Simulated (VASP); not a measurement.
Set up this calculation in VASP 6.6.1, as the native input.

* Task: single point
* Functional: PBE
* Potentials or basis: VASP PAW PBE potentials, release 64 (Sm_3, Ta_pv, Cl), 4f in core
* Cutoff: 500 eV
* k mesh: 6 × 6 × 2
* Occupations: gaussian, width 0.1 eV
* Spin: no spin polarisation
* Dipole correction: no
* Mended: yes
* Further INCAR settings: ALGO = Normal; EDIFF = 1e-06; NBANDS = 38

The structure of SmTa3Cl2 lies in POSCAR:

```
SmTa3Cl2
1.0
    4.5627992734     -1.6191014805      0.0000000000
    4.5627992734      1.6191014805      0.0000000000
   -0.0196289224      0.0000000000      8.6390476415
Sm Ta Cl
1 3 2
Direct
    0.0000000000      0.0000000000      0.0000000000
    0.7206459349      0.7206459349      0.6348682132
    0.2793540651      0.2793540651      0.3651317868
    0.0000000000      0.0000000000      0.5000000000
    0.7173966850      0.7173966850      0.1432701294
    0.2826033150      0.2826033150      0.8567298706
```

The cell was built from a structure type or drawn by symmetry, and may not be a known phase.

These files were run (other wordings do the same):

INCAR

```
PREC = Accurate
ENCUT = 500
EDIFF = 1E-6
ISMEAR = 0
SIGMA = 0.1
LREAL = F
LASPH = T
NELM = 200
ALGO = Normal
ISIF = 2
LWAVE = F
LCHARG = T
GGA = PE
LELF = T
LVHAR = T
NBANDS = 38
GGA_COMPAT = F
LMAXMIX = 6
```

KPOINTS

```
Automatic mesh
0
Gamma
  6 6 2
```

Potentials or basis: VASP PAW PBE potentials, release 64 (Sm_3, Ta_pv, Cl), 4f in core.

Command:

```console
$ cat potpaw_PBE.64/Sm_3/POTCAR potpaw_PBE.64/Ta_pv/POTCAR potpaw_PBE.64/Cl/POTCAR > POTCAR
$ mpirun -np 1 vasp_std > vasp.out
```

Results of the run:

```json
{
 "Pressure": "1.2 GPa",
 "Largest force": "0.255 eV/Å",
 "Band gap on the k mesh": "zero (bands 29 and 30 overlap by 0.41 eV)"
}
```

Caveat: the k points lie up to 0.36 Å⁻¹ apart; spin-orbit coupling is left out, which moves the levels of the heavy elements; the 4f electrons are frozen in the core, so they carry no moment and show no levels; the run has no spin polarisation.

It took 3.4 min on 1 thread of Intel(R) Xeon(R) 6975P-C (Granite Rapids) (shared host), peak memory 0.31 GiB.
